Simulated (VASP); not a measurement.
# BP (R3m) in VASP: notebook, part 2 of 2

VASP 6.6.1. The steps go on from the part before.

## 3. Single point, PBE (epitaxial 111 strain -1.0%)

The input, INCAR:

```
SYSTEM = BP
ALGO = Normal ; EDIFF = 1E-6
ENCUT = 520 ; GGA = PE
ISIF = 2 ; ISMEAR = -1
LASPH = .True. ; LCHARG = .True.
LELF = .True. ; LREAL = .False.
LVHAR = .True. ; LWAVE = .False.
NBANDS = 11 ; NELM = 60
PREC = Accurate ; SIGMA = 0.02
```

The input, KPOINTS:

```
k-points
0
Gamma
  10 10 10
  0 0 0
```

The input, POSCAR:

```
BP
1.0
    0.0179056203      2.2635381325      2.2635381325
    2.2635381325      0.0179056203      2.2635381325
    2.2635381325      2.2635381325      0.0179056203
B P
1 1
Direct
    0.0003197658      0.0003197658      0.0003197658
    0.2496802342      0.2496802342      0.2496802342
```

Potentials or basis: VASP PAW PBE potentials, release 64 (B, P).

The run is started by

```bash
$ cat potpaw_PBE.64/B/POTCAR potpaw_PBE.64/P/POTCAR > POTCAR
$ mpirun -np 1 vasp_std > vasp.out
```

OUTCAR:

```text
SYSTEM = BP
   EDIFF = 1E-6
   ENCUT = 520
   GGA = PE
   ISIF = 2
   ISMEAR = -1
   LASPH = .True.
   LREAL = .False.
   NELM = 60
   PREC = Accurate

 ion  position               nearest neighbor table
   1  0.000  0.000  0.000-   2 1.95   2 1.95   2 1.95   2 1.96
   2  0.250  0.250  0.250-   1 1.95   1 1.95   1 1.95   1 1.96

  LATTYP: Found a trigonal (rhomboedric) cell.
 ALAT       =     3.2011764034
 COS(alpha) =     0.5078945658

  Lattice vectors:

 A1 = (   0.0179056203,   2.2635381325,   2.2635381325)
 A2 = (   2.2635381325,   0.0179056203,   2.2635381325)
 A3 = (   2.2635381325,   2.2635381325,   0.0179056203)

Analysis of symmetry for initial positions (statically):
=====================================================================
 Subroutine PRICEL returns:
 Original cell was already a primitive cell.

 Routine SETGRP: Setting up the symmetry group for a
 trigonal (rhombohedral) supercell.

 Subroutine GETGRP returns: Found  6 space group operations
 (whereof  6 operations were pure point group operations)
 out of a pool of 12 trial point group operations.

The static configuration has the point symmetry C_3v.

Analysis of symmetry for dynamics (positions and initial velocities):
=====================================================================
 Subroutine PRICEL returns:
 Original cell was already a primitive cell.

 Routine SETGRP: Setting up the symmetry group for a
 trigonal (rhombohedral) supercell.

 Subroutine GETGRP returns: Found  6 space group operations
 (whereof  6 operations were pure point group operations)
 out of a pool of 12 trial point group operations.

The dynamic configuration has the point symmetry C_3v.

 Subroutine INISYM returns: Found  6 space group operations
 (whereof  6 operations are pure point group operations),
 and found     1 'primitive' translations

----------------------------------------------------------------------------------------

                                     Primitive cell

  volume of cell :      22.9197

[... 110 lines left out ...]
  Fermi-wavevector in a.u.,A,eV,Ry     =   1.152661  2.178214 18.077077  1.328628
  Thomas-Fermi vector in A             =   2.289311
   LORBIT       =      0    0 simple, 1 ext, 2 COOP (PROOUT), +10 PAW based schemes
   GGA     = PE    functional components
   LHFCALC =     F    Hartree Fock is set to
   AEXX    =    0.0000 exact exchange contribution
   IVDW    =     0    specifies the selected vdW correction
   LEPSILON=     F    determine dielectric tensor
   LRPA    =     F    only Hartree local field effects (RPA)
 non-spin polarized calculation
  energy-cutoff  :      520.00
  volume of cell :       22.92
 maximum number of plane-waves:       628
   NGX = 11   NGY = 11   NGZ = 11

 number of electron       8.0000001 magnetization

 Free energy of the ion-electron system (eV)
  ---------------------------------------------------
  ext. energy  EPLUGINS =         0.00000000
  ---------------------------------------------------
  free energy    TOTEN  =       -12.92068814 eV

  energy without entropy =      -12.92068814  energy(sigma->0) =      -12.92068814

 E-fermi :   8.0984     XC(G=0): -10.9900

 val. band max:        7.6961379995   @ k =   0.0000   0.0000   0.0000
 cond. band min:       8.8688016019   @ k =   0.4000   0.4000  -0.0000
 fundamental gap:      1.1726636025
 Fermi energy:         8.0983860572

 k-point     1 :       0.0000    0.0000    0.0000
  band No.  band energies     occupation
      1      -7.9717      2.00000
      2       7.5906      2.00000
      3       7.6961      2.00000
      4       7.6961      2.00000
      5      10.9493      0.00000
      6      11.1585      0.00000
      7      11.1585      0.00000
      8      15.3375      0.00000
      9      19.3082      0.00000
     10      19.8460      0.00000
     11      19.8460      0.00000
[... 309 lines left out ...]
 k-point    24 :       0.4000    0.3000   -0.0000
  band No.  band energies     occupation
      1      -4.9793      2.00000
      2       1.4734      2.00000
      3       3.5789      2.00000
      4       4.0229      2.00000
      5       9.4261      0.00000
      6      11.3271      0.00000
      7      17.2161      0.00000
      8      17.3248      0.00000
      9      21.8779      0.00000
     10      23.0339      0.00000
     11      24.9813      0.00000

 [... further k-points ...]
[... 5 lines left out ...]
  --------------------------------------------------------------------------------------
  -------------------------------------------------------------------------------------
  Total        0.6008547      0.6008547      0.6008547     -0.2222955     -0.2222955     -0.2222955
  in kB       42.0020533     42.0020533     42.0020533    -15.5393064    -15.5393064    -15.5393064
  external PRESSURE =      42.0020533 kB  Pullay stress =       0.0000000 kB

 VOLUME and BASIS-vectors are now :
 -----------------------------------------------------------------------------
  energy-cutoff  :      520.00
  volume of cell :       22.92
      direct lattice vectors                 reciprocal lattice vectors
     0.017905620  2.263538132  2.263538132    -0.223531598  0.221777238  0.221777238
     2.263538132  0.017905620  2.263538132     0.221777238 -0.223531598  0.221777238
     2.263538132  2.263538132  0.017905620     0.221777238  0.221777238 -0.223531598

 POSITION                                       TOTAL-FORCE (eV/Angst)
 -----------------------------------------------------------------------------------
      0.00145      0.00145      0.00145         0.005314      0.005314      0.005314
      1.13479      1.13479      1.13479        -0.005314     -0.005314     -0.005314
 -----------------------------------------------------------------------------------
    total drift:                               -0.000008     -0.000008     -0.000008

  FREE ENERGIE OF THE ION-ELECTRON SYSTEM (eV)
  ---------------------------------------------------
  free  energy   TOTEN  =       -12.9206881428 eV

  energy  without entropy=      -12.9206881428  energy(sigma->0) =      -12.92068814
```

stdout:

```text
POSCAR found type information on POSCAR B P
 POSCAR found :  2 types and       2 ions
 scaLAPACK will be used
 LDA part: xc-table for (Slater+PW92), standard interpolation
 POSCAR, INCAR and KPOINTS ok, starting setup
 FFT: planning ... GRIDC
 FFT: planning ... GRID_SOFT
 FFT: planning ... GRID
 WAVECAR not read
 entering main loop
```

It took 30 s on 1 thread of Intel Xeon 8259CL, shared host; peak memory 0.15 GiB.

What came out:

- Free energy: -12.9207 eV
- Pressure: 4.2 GPa
- Largest force: 0.009 eV/Å
- Band gap on the k mesh: 1.17 eV, indirect (least direct gap 3.25 eV)

Forces on the atoms (eV/Å):
```
B    0.005  0.005  0.005
P   -0.005 -0.005 -0.005
```

Stress tensor (GPa, compression positive):
```
 4.20 -1.55 -1.55
-1.55  4.20 -1.55
-1.55 -1.55  4.20
```

Caveat: the cell differs from its parent crystal (epitaxial 111 strain -1.0%). A k mesh can miss the band edges.
